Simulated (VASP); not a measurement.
A run of VASP 6.6.1:

Contents of POSCAR:

```
P
1.0
    4.6043574457      0.0000000000      0.0000000000
    0.0000000000      3.2754047198      0.0000000000
    0.0000000000      0.0000000000     27.8195791164
P
4
Direct
    0.0902642594      0.0000000000      0.3790215125
    0.4097357406      0.5000000000      0.3790215125
    0.5902642594      0.5000000000      0.3039507180
    0.9097357406      0.0000000000      0.3039507180
```

The input INCAR.step1:

```
PREC     = Accurate       # precision mode
ENCUT    = 520            # plane-wave cutoff, eV
ISMEAR   = 0              # smearing method
SIGMA    = 0.01           # smearing width, eV
LREAL    = F              # projectors in reciprocal space
LASPH    = T              # aspherical terms in the spheres
NELM     = 100            # most SCF steps
LDIPOL   = T            
IDIPOL   = 3            
DIPOL    = 0.5 0.5 0.341
NBANDS   = 18             # bands
GGA      = PE             # functional
ALGO     = Normal         # electronic algorithm
EDIFF    = 1E-4           # SCF threshold, eV
LWAVE    = T              # write WAVECAR
LCHARG   = F              # write CHGCAR
```

Contents of INCAR.step2:

```
PREC     = Accurate       # precision mode
ENCUT    = 520            # plane-wave cutoff, eV
EDIFF    = 1E-6           # SCF threshold, eV
ISMEAR   = 0              # smearing method
SIGMA    = 0.01           # smearing width, eV
LREAL    = F              # projectors in reciprocal space
LASPH    = T              # aspherical terms in the spheres
NELM     = 100            # most SCF steps
ALGO     = Normal         # electronic algorithm
ISIF     = 2              # what is computed and relaxed
LWAVE    = F              # write WAVECAR
LCHARG   = T              # write CHGCAR
LDIPOL   = T            
IDIPOL   = 3            
DIPOL    = 0.5 0.5 0.341
METAGGA  = R2SCAN         # meta-GGA
LMIXTAU  = T            
LELF     = T              # ELF
LVHAR    = T            
LVACPOTAV= T            
NBANDS   = 18             # bands
ISTART   = 1
```

KPOINTS

```
regular mesh
0
Gamma
  6 8 1
```

Potentials or basis: VASP PAW PBE potentials, release 64 (P).

Run with:

```sh
$ cat potpaw_PBE.64/P/POTCAR > POTCAR
$ cp INCAR.step1 INCAR
$ mpirun -np 1 vasp_std > vasp.out
$ cp INCAR.step2 INCAR
$ mpirun -np 1 vasp_std > vasp.out
```

Hardware: 1 thread of AMD EPYC 9R45 96-Core Processor (Zen 5), with other jobs on the host.

Problem. Estimate the wall time of this run.

Solution. Wall time 6.3 min on 1 thread of AMD EPYC 9R45 96-Core Processor (Zen 5), with other jobs on the host, peak memory 0.49 GiB. Counts: k points 20.
